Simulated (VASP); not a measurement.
# Bi2Se5 (C2/m) in VASP: single point with PBE

Aim: the single point of Bi2Se5 with PBE.

Everything below comes from runs of VASP 6.6.1. Logs are shortened: lines on timing, memory, paths and dates and some standing lists are left out, and cuts for length are marked.

### Step 1. The cell of the first run

The structure is monoclinic, space group C2/m (No. 12). Conventional cell: a = 9.412 Å, b = 8.595 Å, c = 5.226 Å, α = 90.00°, β = 113.63°, γ = 90.00°. Within 3.8 Å of Bi (site symmetry m) lie 7 Se at 2.89 to 3.67 Å. Se (site symmetry 2/m) has 2 Bi at 2.92 Å and 8 Se at 3.08 to 3.85 Å within 3.9 Å. Within 3.5 Å of Se (site symmetry 1) lie 3 Se at 2.62 to 3.08 Å and 2 Bi at 2.89 to 3.06 Å.

The cell was generated, and may not be a known phase.

### Step 2. Single point, PBE

INCAR reads:

```
SYSTEM = Bi2Se5
ALGO = Normal ; EDIFF = 1E-6
ENCUT = 500 ; GGA = PE
GGA_COMPAT = .FALSE. ; ISIF = 2
ISMEAR = 0 ; LASPH = .TRUE.
LCHARG = .FALSE. ; LREAL = .FALSE.
LWAVE = .FALSE. ; NBANDS = 39
NELM = 120 ; PREC = Accurate
SIGMA = 0.15
```

KPOINTS reads:

```
k-points
0
G
  2 2 3
  0 0 0
```

POSCAR reads:

```
Bi2Se5
1.0
    4.7061314744     -4.2977347753      0.0094122549
    4.7061314744      4.2977347753      0.0094122549
   -2.1040566207      0.0000000000      4.7832955842
Bi Se
2 5
Direct
    0.2704986261      0.2704986261      0.5305818273
    0.7295013739      0.7295013739      0.4694181727
    0.0000000000      0.0000000000      0.0000000000
    0.8614327419      0.3827186859      0.7375930548
    0.6172813141      0.1385672581      0.2624069452
    0.1385672581      0.6172813141      0.2624069452
    0.3827186859      0.8614327419      0.7375930548
```

Potentials or basis: VASP PAW PBE potentials, release 64 (Bi_d, Se).

Command:

```sh
$ cat potpaw_PBE.64/Bi_d/POTCAR potpaw_PBE.64/Se/POTCAR > POTCAR
$ mpirun -np 1 vasp_std > vasp.out
```

OUTCAR:

```text
SYSTEM = Bi2Se5
   EDIFF = 1E-6
   ENCUT = 500
   GGA = PE
   ISIF = 2
   ISMEAR = 0
   LASPH = .TRUE.
   LREAL = .FALSE.
   NELM = 120
   PREC = Accurate

 ion  position               nearest neighbor table
   1  0.270  0.270  0.531-   5 2.89   6 2.89   3 2.92   7 3.06   4 3.06
   2  0.730  0.730  0.469-   4 2.89   7 2.89   3 2.92   6 3.06   5 3.06
   3  0.000  0.000  0.000-   1 2.92   2 2.92
   4  0.861  0.383  0.738-   5 2.62   2 2.89   1 3.06
   5  0.617  0.139  0.262-   4 2.62   1 2.89   2 3.06
   6  0.139  0.617  0.262-   7 2.62   1 2.89   2 3.06
   7  0.383  0.861  0.738-   6 2.62   2 2.89   1 3.06

  LATTYP: Found a base centered monoclinic cell.
 ALAT       =     9.4122817733
 B/A-ratio  =     0.9132184690
 C/A-ratio  =     0.5551902668
 COS(beta)  =    -0.4008119549

  Lattice vectors:

 A1 = (   4.7061314744,  -4.2977347753,   0.0094122549)
 A2 = (   4.7061314744,   4.2977347753,   0.0094122549)
 A3 = (  -2.1040566207,   0.0000000000,   4.7832955842)

Analysis of symmetry for initial positions (statically):
=====================================================================
 Subroutine PRICEL returns:
 Original cell was already a primitive cell.

 Routine SETGRP: Setting up the symmetry group for a
 base centered monoclinic supercell.

 Subroutine GETGRP returns: Found  4 space group operations
 (whereof  4 operations were pure point group operations)
 out of a pool of  4 trial point group operations.

The static configuration has the point symmetry C_2h.

Analysis of symmetry for dynamics (positions and initial velocities):
=====================================================================
 Subroutine PRICEL returns:
 Original cell was already a primitive cell.

 Routine SETGRP: Setting up the symmetry group for a
 base centered monoclinic supercell.

 Subroutine GETGRP returns: Found  4 space group operations
 (whereof  4 operations were pure point group operations)
 out of a pool of  4 trial point group operations.

The dynamic configuration has the point symmetry C_2h.

 Subroutine INISYM returns: Found  4 space group operations
 (whereof  4 operations are pure point group operations),
 and found     1 'primitive' translations

----------------------------------------------------------------------------------------

                                     Primitive cell

  volume of cell :     193.6613

  direct lattice vectors                    reciprocal lattice vectors
     4.706131474 -4.297734775  0.009412255     0.106150989 -0.116340357  0.046693266
     4.706131474  4.297734775  0.009412255     0.106150989  0.116340357  0.046693266
    -2.104056621  0.000000000  4.783295584    -0.000417754  0.000000000  0.208877123

  length of vectors
     6.373247700  6.373247700  5.225607229     0.164266163  0.164266163  0.208877541

  position of ions in fractional coordinates (direct lattice)
     0.270498626  0.270498626  0.530581827
     0.729501374  0.729501374  0.469418173
     0.000000000  0.000000000  0.000000000
     0.861432742  0.382718686  0.737593055
     0.617281314  0.138567258  0.262406945
     0.138567258  0.617281314  0.262406945
     0.382718686  0.861432742  0.737593055

  ion indices of the primitive-cell ions
   primitive index   ion index
                 1           1
                 2           2
                 3           3
                 4           4
                 5           5
                 6           6
                 7           7

----------------------------------------------------------------------------------------

 KPOINTS: k-points

Automatic generation of k-mesh.
 Grid dimensions read from file:
 generate k-points for:    2    2    3

 Generating k-lattice:

  Cartesian coordinates                     Fractional coordinates (reciprocal lattice)
     0.053075495 -0.058170179  0.023346633     0.500000000  0.000000000  0.000000000
     0.053075495  0.058170179  0.023346633     0.000000000  0.500000000  0.000000000
    -0.000139251  0.000000000  0.069625708     0.000000000  0.000000000  0.333333333

  Length of vectors
     0.082133082  0.082133082  0.069625847

  Shift w.r.t. Gamma in fractional coordinates (k-lattice)
     0.000000000  0.000000000  0.000000000

 Subroutine IBZKPT returns following result:
 ===========================================

 Found      6 irreducible k-points:

 Following reciprocal coordinates:
            Coordinates               Weight
  0.000000  0.000000  0.000000      1.000000
  0.500000  0.000000  0.000000      2.000000
  0.500000  0.500000  0.000000      1.000000
 -0.000000 -0.000000  0.333333      2.000000
  0.500000  0.000000  0.333333      4.000000
  0.500000  0.500000  0.333333      2.000000
   k-points           NKPTS =      6   k-points in BZ     NKDIM =      6   number of bands    NBANDS=     39
   number of dos      NEDOS =    301   number of ions     NIONS =      7
   total plane-waves  NPLWV =  92160
   dimension x,y,z NGX =    48 NGY =   48 NGZ =   40
   dimension x,y,z NGXF=    96 NGYF=   96 NGZF=   80
   ions per type =               2   5
   NGX,Y,Z   is equivalent  to a cutoff of  12.52, 12.52, 12.73 a.u.
   NGXF,Y,Z  is equivalent  to a cutoff of  25.04, 25.04, 25.45 a.u.
 SYSTEM =  Bi2Se5
   PREC   = accura    normal or accurate (medium, high low for compatibility)
   ISTART =      0    job   : 0-new  1-cont  2-samecut
   ICHARG =      2    charge: 1-file 2-atom 10-const
   ISPIN  =      1    spin polarized calculation?
   LNONCOLLINEAR =      F non collinear calculations
   LSORBIT =      F    spin-orbit coupling
   LASPH  =      T    aspherical Exc in radial PAW
   ENCUT  =  500.0 eV  36.75 Ry    6.06 a.u.  11.62 11.62  9.53*2*pi/ulx,y,z
   NELM   =    120;   NELMIN=  2; NELMDL= -5     # of ELM steps
   EDIFF  = 0.1E-05   stopping-criterion for ELM
   LREAL  =      F    real-space projection
   EDIFFG = 0.1E-04   stopping-criterion for IOM
   NSW    =      0    number of steps for IOM
   IBRION =     -1    ionic relax: 0-MD 1-quasi-New 2-CG
   NFREE  =      0    steps in history (QN), initial steepest desc. (CG)
   ISIF   =      2    stress and relaxation
   ISYM   =      2    0-nonsym 1-usesym 2-fastsym
   POTIM  = 0.5000    time-step for ionic-motion
   TEBEG  =    0.0;   TEEND  =   0.0 temperature during run
   PSTRESS=    0.0 pullay stress
   NELECT =      60.0000    total number of electrons
   NUPDOWN=      -1.0000    fix difference up-down
   EMIN   =  10.00;   EMAX   =-10.00  energy-range for DOS
   EFERMI =   0.00;   METHOD = LEGACY
   ISMEAR =     0;   SIGMA  =   0.15  broadening in eV -4-tet -1-fermi 0-gaus
   EFERMI_NEDOS =   21; number of points for ismear=-14 and -15
   IALGO  =     38    algorithm
   IMIX   =      4    mixing-type and parameters
     AMIX     =   0.40;   BMIX     =  1.00
     AMIX_MAG =   1.60;   BMIX_MAG =  1.00
  volume/ion in A,a.u.               =      27.67       186.70
  Fermi-wavevector in a.u.,A,eV,Ry     =   1.107757  2.093356 16.696043  1.227125
  Thomas-Fermi vector in A             =   2.244275
   LORBIT       =      0    0 simple, 1 ext, 2 COOP (PROOUT), +10 PAW based schemes
   GGA     = PE    functional components
   LHFCALC =     F    Hartree Fock is set to
   AEXX    =    0.0000 exact exchange contribution
   IVDW    =     0    specifies the selected vdW correction
   LEPSILON=     F    determine dielectric tensor
   LRPA    =     F    only Hartree local field effects (RPA)
 non-spin polarized calculation
 Gauss-broadening in eV      SIGMA  =   0.15
  energy-cutoff  :      500.00
  volume of cell :      193.66
 maximum number of plane-waves:      4932
 NGX is ok and might be reduce to    48

 number of electron      60.0000003 magnetization

 Free energy of the ion-electron system (eV)
  ---------------------------------------------------
  ext. energy  EPLUGINS =         0.00000000
  ---------------------------------------------------
  free energy    TOTEN  =       -25.69592196 eV

  energy without entropy =      -25.64191059  energy(sigma->0) =      -25.66891628

 E-fermi :   4.8639     XC(G=0):  -9.4546

 val. band max:        4.7876106622   @ k =   0.5000   0.5000   0.0000
 cond. band min:       4.9343751751   @ k =   0.5000   0.0000   0.3333
 fundamental gap:      0.1467645129
 Fermi energy:         4.8639481390

 k-point     1 :       0.0000    0.0000    0.0000
  band No.  band energies     occupation
      1     -18.5461      2.00000
      2     -18.5413      2.00000
      3     -18.5347      2.00000
      4     -18.5259      2.00000
      5     -18.5244      2.00000
      6     -18.5239      2.00000
[... 31 lines left out ...]
     38       8.1970      0.00000
     39       8.5752      0.00000

 k-point     2 :       0.5000    0.0000    0.0000
  band No.  band energies     occupation
      1     -18.5404      2.00000
      2     -18.5393      2.00000
      3     -18.5334      2.00000
      4     -18.5311      2.00000
      5     -18.5238      2.00000
      6     -18.5237      2.00000
[... 31 lines left out ...]
     38       8.5557      0.00000
     39       9.8774      0.00000

 k-point     3 :       0.5000    0.5000    0.0000
  band No.  band energies     occupation
      1     -18.5440      2.00000
      2     -18.5368      2.00000
      3     -18.5367      2.00000
      4     -18.5267      2.00000
      5     -18.5249      2.00000
      6     -18.5221      2.00000
[... 31 lines left out ...]
     38       8.1960      0.00000
     39       8.4710      0.00000

 k-point     4 :      -0.0000   -0.0000    0.3333
  band No.  band energies     occupation
      1     -18.5444      2.00000
      2     -18.5422      2.00000
      3     -18.5371      2.00000
      4     -18.5257      2.00000
      5     -18.5248      2.00000
      6     -18.5241      2.00000
[... 31 lines left out ...]
     38       8.2899      0.00000
     39       9.2717      0.00000

 k-point     5 :       0.5000    0.0000    0.3333
  band No.  band energies     occupation
      1     -18.5413      2.00000
      2     -18.5388      2.00000
      3     -18.5340      2.00000
      4     -18.5317      2.00000
      5     -18.5240      2.00000
      6     -18.5237      2.00000
[... 31 lines left out ...]
     38       8.2606      0.00000
     39       9.5602      0.00000

 k-point     6 :       0.5000    0.5000    0.3333
  band No.  band energies     occupation
      1     -18.5461      2.00000
      2     -18.5377      2.00000
      3     -18.5350      2.00000
      4     -18.5270      2.00000
      5     -18.5253      2.00000
      6     -18.5220      2.00000
[... 31 lines left out ...]
     38       8.4429      0.00000
     39      10.2110      0.00000

------------------------ aborting loop because EDIFF is reached ----------------------------------------

  FORCE on cell =-STRESS in cart. coord.  units (eV):
  Direction    XX          YY          ZZ          XY          YZ          ZX
  --------------------------------------------------------------------------------------
  -------------------------------------------------------------------------------------
  Total        0.0898885      0.1859305      0.0639986      0.0000000      0.0000000     -0.2321078
  in kB        0.7436557      1.5382201      0.5294662      0.0000000      0.0000000     -1.9202491
  external PRESSURE =       0.9371140 kB  Pullay stress =       0.0000000 kB

 VOLUME and BASIS-vectors are now :
 -----------------------------------------------------------------------------
  energy-cutoff  :      500.00
  volume of cell :      193.66
      direct lattice vectors                 reciprocal lattice vectors
     4.706131474 -4.297734775  0.009412255     0.106150989 -0.116340357  0.046693266
     4.706131474  4.297734775  0.009412255     0.106150989  0.116340357  0.046693266
    -2.104056621  0.000000000  4.783295584    -0.000417754  0.000000000  0.208877123

 POSITION                                       TOTAL-FORCE (eV/Angst)
 -----------------------------------------------------------------------------------
      1.42963      0.00000      2.54302        -0.064363      0.000000      0.011731
      5.87858      0.00000      2.25910         0.064363      0.000000     -0.011731
      0.00000      0.00000      0.00000        -0.000000      0.000000      0.000000
      4.30320     -2.05739      3.53984        -0.022596     -0.057235      0.049513
      3.00500     -2.05739      1.26228         0.022596     -0.057235     -0.049513
      3.00500      2.05739      1.26228         0.022596      0.057235     -0.049513
      4.30320      2.05739      3.53984        -0.022596      0.057235      0.049513
 -----------------------------------------------------------------------------------
    total drift:                                0.000000      0.000000      0.000000

  FREE ENERGIE OF THE ION-ELECTRON SYSTEM (eV)
  ---------------------------------------------------
  free  energy   TOTEN  =       -25.6959219647 eV

  energy  without entropy=      -25.6419105903  energy(sigma->0) =      -25.66891628
```

Run time: 36 s. Hardware: 1 thread of Intel Xeon (Emerald Rapids), shared host; peak memory 0.3 GiB.

What came out:

| Item | Value |
| --- | --- |
| Free energy | -25.6959 eV |
| Pressure | 0.1 GPa |
| Largest force | 0.079 eV/Å |
| Band gap on the k mesh | zero (bands 30 and 31 overlap by 1.45 eV) |

Forces in eV/Å, atoms in the order of the input:
```
Bi  -0.064  0.000  0.012
Bi   0.064  0.000 -0.012
Se   0.000  0.000  0.000
Se  -0.023 -0.057  0.050
Se   0.023 -0.057 -0.050
Se   0.023  0.057 -0.050
Se  -0.023  0.057  0.050
```

Stress tensor (GPa, compression positive):
```
 0.07  0.00 -0.19
 0.00  0.15  0.00
-0.19  0.00  0.05
```

Caveat: the k points lie up to 0.52 Å⁻¹ apart, too coarse for converged energies and pressures of a metal; spin-orbit coupling is left out, which moves the levels of the heavy elements.

The gap in the log of VASP goes by the Fermi energy; the results here count the filled bands.